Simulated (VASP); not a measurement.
# GaAs in VASP: single point with LDA

Aim: the single point of GaAs with LDA.

Everything below comes from runs of VASP 6.6.1. Logs are shortened: lines on timing, memory, paths and dates and some standing lists are left out, and cuts for length are marked.

## (1) The cell of the first run

The cell holds a slab with vacuum, 24 atoms: a = 6.504 Å, b = 6.842 Å, c = 23.875 Å, α = 90.00°, β = 90.00°, γ = 90.00°.

## (2) Single point, LDA

Contents of INCAR:

```
PREC     = Accurate       # precision mode
ENCUT    = 400            # plane-wave cutoff, eV
EDIFF    = 1E-6           # SCF threshold, eV
ISMEAR   = 0              # smearing method
SIGMA    = 0.03           # smearing width, eV
LREAL    = False          # projectors in reciprocal space
LASPH    = True           # aspherical terms in the spheres
NELM     = 120            # most SCF steps
ALGO     = Normal         # electronic algorithm
ISIF     = 2              # what is computed and relaxed
LWAVE    = False          # write WAVECAR
LCHARG   = False          # write CHGCAR
LDIPOL   = True         
IDIPOL   = 3            
DIPOL    = 0.5 0.5 0.500
NBANDS   = 126            # bands
GGA_COMPAT= False        
NELMDL   = -8
```

Contents of KPOINTS:

```
regular mesh
0
Gamma
  3 3 1
```

Contents of POSCAR:

```
GaAs
1.0
    6.5043044609      0.0000000000      0.0000000000
    0.0000000000      6.8417785653      0.0000000000
    0.0000000000      0.0000000000     23.8752567728
Ga As
12 12
Direct
   -0.0313370615      0.6150754138      0.3132236754
    0.4686629385      0.3849245862      0.3132236754
    0.0083739382      0.1737492187      0.3722098778
    0.5083739382      0.8262507813      0.3722098778
    0.0041321807      0.6678948496      0.4598488539
    0.5041321807      0.3321051504      0.4598488539
    0.0041318937      0.1678927950      0.5401540883
    0.5041318937      0.8321072050      0.5401540883
    0.0083667743      0.6737333715      0.6277938004
    0.5083667743      0.3262666285      0.6277938004
   -0.0313479267      0.1150554928      0.6867766037
    0.4686520733      0.8849445072      0.6867766037
    0.6254468942      0.6832019573      0.2846363365
    0.1254468942      0.3167980427      0.2846363365
    0.6330690227      0.1619693293      0.3765789735
    0.1330690227      0.8380306707      0.3765789735
    0.6293274566      0.6663109415      0.4576018572
    0.1293274566      0.3336890585      0.4576018572
    0.6293265684      0.1663130589      0.5423949251
    0.1293265684      0.8336869411      0.5423949251
    0.6330664897      0.6619797197      0.6234165042
    0.1330664897      0.3380202803      0.6234165042
    0.6254437697      0.1832224916      0.7153645041
    0.1254437697      0.8167775084      0.7153645041
```

Potentials or basis: VASP PAW LDA potentials, release 64 (Ga_d, As).

On the command line:

```
$ cat potpaw_LDA.64/Ga_d/POTCAR potpaw_LDA.64/As/POTCAR > POTCAR
$ mpirun -np 1 vasp_std > vasp.out
```

OUTCAR:

```text
PREC = Accurate
   ENCUT = 400
   EDIFF = 1E-6
   ISMEAR = 0
   LREAL = False
   LASPH = True
   NELM = 120
   ISIF = 2
   NELMDL = -8

 ion  position               nearest neighbor table
   1  0.969  0.615  0.313-  13 2.38  14 2.38  16 2.40
   2  0.469  0.385  0.313-  14 2.38  13 2.38  15 2.40
   3  0.008  0.174  0.372-  14 2.43  16 2.44  18 2.44  15 2.44
   4  0.508  0.826  0.372-  13 2.43  15 2.44  17 2.44  16 2.44
   5  0.004  0.668  0.460-  20 2.42  18 2.43  17 2.44  16 2.45
   6  0.504  0.332  0.460-  19 2.42  17 2.43  18 2.44  15 2.45
   7  0.004  0.168  0.540-  18 2.42  20 2.43  19 2.44  22 2.45
   8  0.504  0.832  0.540-  17 2.42  19 2.43  20 2.44  21 2.45
   9  0.008  0.674  0.628-  24 2.43  22 2.44  20 2.44  21 2.44
  10  0.508  0.326  0.628-  23 2.43  21 2.44  19 2.44  22 2.44
  11  0.969  0.115  0.687-  23 2.38  24 2.38  22 2.40
  12  0.469  0.885  0.687-  24 2.38  23 2.38  21 2.40
  13  0.625  0.683  0.285-   1 2.38   2 2.38   4 2.43
  14  0.125  0.317  0.285-   2 2.38   1 2.38   3 2.43
  15  0.633  0.162  0.377-   2 2.40   4 2.44   3 2.44   6 2.45
  16  0.133  0.838  0.377-   1 2.40   3 2.44   4 2.44   5 2.45
  17  0.629  0.666  0.458-   8 2.42   6 2.43   5 2.44   4 2.44
  18  0.129  0.334  0.458-   7 2.42   5 2.43   6 2.44   3 2.44
  19  0.629  0.166  0.542-   6 2.42   8 2.43   7 2.44  10 2.44
  20  0.129  0.834  0.542-   5 2.42   7 2.43   8 2.44   9 2.44
  21  0.633  0.662  0.623-  12 2.40  10 2.44   9 2.44   8 2.45
  22  0.133  0.338  0.623-  11 2.40   9 2.44  10 2.44   7 2.45
  23  0.625  0.183  0.715-  11 2.38  12 2.38  10 2.43
  24  0.125  0.817  0.715-  12 2.38  11 2.38   9 2.43

  LATTYP: Found a simple orthorhombic cell.
 ALAT       =     6.5043044609
 B/A-ratio  =     1.0518847336
 C/A-ratio  =     3.6706856077

  Lattice vectors:

 A1 = (   6.5043044609,   0.0000000000,   0.0000000000)
 A2 = (   0.0000000000,   6.8417785653,   0.0000000000)
 A3 = (   0.0000000000,   0.0000000000,  23.8752567728)

Analysis of symmetry for initial positions (statically):
=====================================================================
 Subroutine PRICEL returns:
 Original cell was already a primitive cell.

 Routine SETGRP: Setting up the symmetry group for a
 simple orthorhombic supercell.

 Subroutine GETGRP returns: Found  2 space group operations
 (whereof  1 operations were pure point group operations)
 out of a pool of  8 trial point group operations.

The static configuration has the point symmetry C_1 .
 The point group associated with its full space group is C_1h.

Analysis of symmetry for dynamics (positions and initial velocities):
=====================================================================
[... 148 lines left out ...]
   EFERMI =   0.00;   METHOD = LEGACY
   ISMEAR =     0;   SIGMA  =   0.03  broadening in eV -4-tet -1-fermi 0-gaus
   EFERMI_NEDOS =   21; number of points for ismear=-14 and -15
   IALGO  =     38    algorithm
   IMIX   =      4    mixing-type and parameters
     AMIX     =   0.40;   BMIX     =  1.00
     AMIX_MAG =   1.60;   BMIX_MAG =  1.00
  volume/ion in A,a.u.               =      44.27       298.75
  Fermi-wavevector in a.u.,A,eV,Ry     =   0.962617  1.819082 12.607582  0.926631
  Thomas-Fermi vector in A             =   2.092091
   LORBIT       =      0    0 simple, 1 ext, 2 COOP (PROOUT), +10 PAW based schemes
   GGA     = CA    functional components
   LHFCALC =     F    Hartree Fock is set to
   AEXX    =    0.0000 exact exchange contribution
   IVDW    =     0    specifies the selected vdW correction
   LEPSILON=     F    determine dielectric tensor
   LRPA    =     F    only Hartree local field effects (RPA)
 non-spin polarized calculation
 Gauss-broadening in eV      SIGMA  =   0.03
  energy-cutoff  :      400.00
  volume of cell :     1062.47
 maximum number of plane-waves:     19356
 NGX is ok and might be reduce to    42
   NGX = 21   NGY = 23   NGZ = 77

 number of electron     215.9999856 magnetization

 dipolmoment           0.000000      0.000000     -0.000126 electrons x Angstroem

 Free energy of the ion-electron system (eV)
  ---------------------------------------------------
  ext. energy  EPLUGINS =         0.00000000
  ---------------------------------------------------
  free energy    TOTEN  =      -111.37653933 eV

  energy without entropy =     -111.37653933  energy(sigma->0) =     -111.37653933

 E-fermi :  -0.5412     XC(G=0):  -5.5907

 val. band max:       -0.7149007429   @ k =   0.0000   0.0000   0.0000
 cond. band min:       0.4431940352   @ k =   0.3333   0.3333   0.0000
 fundamental gap:      1.1580947782
 Fermi energy:        -0.5411885805

 k-point     1 :       0.0000    0.0000    0.0000
  band No.  band energies     occupation
      1     -15.6719      2.00000
      2     -15.6713      2.00000
      3     -15.6389      2.00000
      4     -15.6384      2.00000
      5     -15.5906      2.00000
      6     -15.5873      2.00000
[... 481 lines left out ...]
    119       2.2095      0.00000
    120       2.3916      0.00000
 [bands above 120 left out]

------------------------ aborting loop because EDIFF is reached ----------------------------------------

 vacuum level on the upper side and lower side of the slab       (xc-potential included)        -0.098        -0.097

  FORCE on cell =-STRESS in cart. coord.  units (eV):
  Direction    XX          YY          ZZ          XY          YZ          ZX
  --------------------------------------------------------------------------------------
  -------------------------------------------------------------------------------------
  Total       -1.7383168     -2.2519904      0.1512611      0.0000000      0.0000000      0.0045769
  in kB       -2.6213293     -3.3959335      0.2280971      0.0000000      0.0000000      0.0069019
  external PRESSURE =      -1.9297219 kB  Pullay stress =       0.0000000 kB

 VOLUME and BASIS-vectors are now :
 -----------------------------------------------------------------------------
  energy-cutoff  :      400.00
  volume of cell :     1062.47
      direct lattice vectors                 reciprocal lattice vectors
     6.504304461  0.000000000  0.000000000     0.153744341  0.000000000  0.000000000
     0.000000000  6.841778565  0.000000000     0.000000000  0.146160825  0.000000000
     0.000000000  0.000000000 23.875256773     0.000000000  0.000000000  0.041884366

 POSITION                                       TOTAL-FORCE (eV/Angst)
 -----------------------------------------------------------------------------------
      6.30048      4.20821      7.47830        -0.004593     -0.009746     -0.015993
      3.04833      2.63357      7.47830        -0.004593      0.009746     -0.015993
      0.05447      1.18875      8.88661        -0.000100      0.012766      0.055350
      3.30662      5.65302      8.88661        -0.000100     -0.012766      0.055350
      0.02688      4.56959     10.97901        -0.003840      0.013020     -0.024417
      3.27903      2.27219     10.97901        -0.003840     -0.013020     -0.024417
[... 16 lines left out ...]
      4.06808      1.25357     17.07951        -0.022406     -0.017981      0.032123
      0.81592      5.58821     17.07951        -0.022406      0.017981      0.032123
 -----------------------------------------------------------------------------------
    total drift:                               -0.005546      0.000000      0.000062

  FREE ENERGIE OF THE ION-ELECTRON SYSTEM (eV)
  ---------------------------------------------------
  free  energy   TOTEN  =      -111.3765393288 eV

  energy  without entropy=     -111.3765393288  energy(sigma->0) =     -111.37653933

 vacuum level on the upper side and lower side of the slab         4.414         4.415
```

OSZICAR:

```text
N       E                     dE             d eps       ncg     rms          rms(c)
DAV:   1     0.188280935804E+04    0.18828E+04   -0.82058E+04  1080   0.161E+03
DAV:   2     0.214993275243E+03   -0.16678E+04   -0.16234E+04  1192   0.423E+02
DAV:   3    -0.844551297545E+02   -0.29945E+03   -0.28922E+03  1184   0.168E+02
DAV:   4    -0.113301876278E+03   -0.28847E+02   -0.28458E+02  1264   0.494E+01
[... 18 lines left out ...]
DAV:  23    -0.111376509147E+03   -0.38250E-04   -0.19018E-06   744   0.661E-03    0.797E-04
DAV:  24    -0.111376533397E+03   -0.24250E-04   -0.11453E-06   760   0.465E-03    0.409E-04
DAV:  25    -0.111376536864E+03   -0.34672E-05   -0.23337E-07   720   0.317E-03    0.227E-04
DAV:  26    -0.111376538875E+03   -0.20106E-05   -0.14374E-07   672   0.260E-03    0.119E-04
DAV:  27    -0.111376539329E+03   -0.45383E-06   -0.61828E-08   664   0.200E-03
   1 F= -.11137654E+03 E0= -.11137654E+03  d E =-.518286E-17
```

stdout:

```text
POSCAR found type information on POSCAR GaAs
 POSCAR found :  2 types and      24 ions
 scaLAPACK will be used
 -----------------------------------------------------------------------------
|                                                                             |
|                                                                             |
|     You have a (more or less) 'large supercell' and for larger cells it     |
|     might be more efficient to use real-space projection operators.         |
|     Therefore, try LREAL= Auto in the INCAR file.                           |
|     Mind: For very accurate calculation, you might also keep the            |
|     reciprocal projection scheme (i.e. LREAL=.FALSE.).                      |
|                                                                             |
 -----------------------------------------------------------------------------

 LDA part: xc-table for (Slater(with rela. corr.)+CA(PZ))
 , standard interpolation
 POSCAR, INCAR and KPOINTS ok, starting setup
 FFT: planning ... GRIDC
 FFT: planning ... GRID_SOFT
 FFT: planning ... GRID
 WAVECAR not read
 entering main loop
```

Wall time 22 min (1 thread of Intel Xeon 8259CL, shared host); peak memory 0.61 GiB.

Results:

```yaml
Free_energy: -111.3765 eV
Largest_force: 0.071 eV/Å
Band_gap_on_the_k_mesh: 1.16 eV (least direct gap 1.23 eV)
```

Forces on the atoms (eV/Å):
```
Ga  -0.005 -0.010 -0.016
Ga  -0.005  0.010 -0.016
Ga   0.000  0.013  0.055
Ga   0.000 -0.013  0.055
Ga  -0.004  0.013 -0.024
Ga  -0.004 -0.013 -0.024
Ga  -0.004  0.013  0.023
Ga  -0.004 -0.013  0.023
Ga   0.000  0.013 -0.057
Ga   0.000 -0.013 -0.057
Ga  -0.004 -0.009  0.016
Ga  -0.004  0.009  0.016
As  -0.022 -0.017 -0.032
As  -0.022  0.017 -0.032
As  -0.006  0.013 -0.017
As  -0.006 -0.013 -0.017
As   0.037  0.022 -0.054
As   0.037 -0.022 -0.054
As   0.037  0.022  0.056
As   0.037 -0.022  0.056
As  -0.007  0.013  0.019
As  -0.007 -0.013  0.019
As  -0.022 -0.018  0.032
As  -0.022  0.018  0.032
```

Levels at points of the mesh, in eV from the valence-band top:
| k point | band 105 | band 106 | band 107 | band 108 | band 109 | band 110 | band 111 | band 112 |
| --- | --- | --- | --- | --- | --- | --- | --- | --- |
| (0.00, 0.00, 0.00) | -0.45 | -0.26 | -0.01 | 0.00 | 1.23 | 1.45 | 1.74 | 1.81 |
